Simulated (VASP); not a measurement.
TaN, 6 atoms in the cell. The structure is hexagonal, space group P6/mmm (No. 191). Conventional cell: a = 5.138 Å, b = 5.138 Å, c = 2.885 Å, α = 90.00°, β = 90.00°, γ = 120.00°. Ta (site symmetry 6/mmm) has 6 N at 2.57 Å and 14 Ta at 2.89 to 3.30 Å within 3.4 Å. Within 2.7 Å of Ta (site symmetry -6m2) lie 6 N at 2.07 Å. Within 2.7 Å of N (site symmetry mmm) lie 6 Ta at 2.07 to 2.57 Å and 4 N at 2.57 Å. 

- Program: VASP 6.6.1
- Task: single point
- Functional: r2SCAN
- Potentials or basis: VASP PAW PBE potentials, release 64 (Ta_pv, N)
- Cutoff: 520 eV
- k mesh: 12 × 12 × 12
- Occupations: gaussian, width 0.1 eV
- Spin: no spin polarisation
- Dipole correction: no
- Further INCAR settings: ALGO = Normal; EDIFF = 1e-07; NBANDS = 33

Potentials or basis: VASP PAW PBE potentials, release 64 (Ta_pv, N).

Launch:

```bash
$ cat potpaw_PBE.64/Ta_pv/POTCAR potpaw_PBE.64/N/POTCAR > POTCAR
$ cp INCAR.step1 INCAR
$ mpirun -np 1 vasp_std > vasp.out
$ cp INCAR.step2 INCAR
$ mpirun -np 1 vasp_std > vasp.out
```

Hardware: 1 thread of Intel(R) Xeon(R) 6975P-C (Granite Rapids), with other jobs on the host.

Estimate the wall time of this run.

Wall time 7.1 min on 1 thread of Intel(R) Xeon(R) 6975P-C (Granite Rapids) (shared host), peak memory 0.37 GiB. Counts: k points 133.
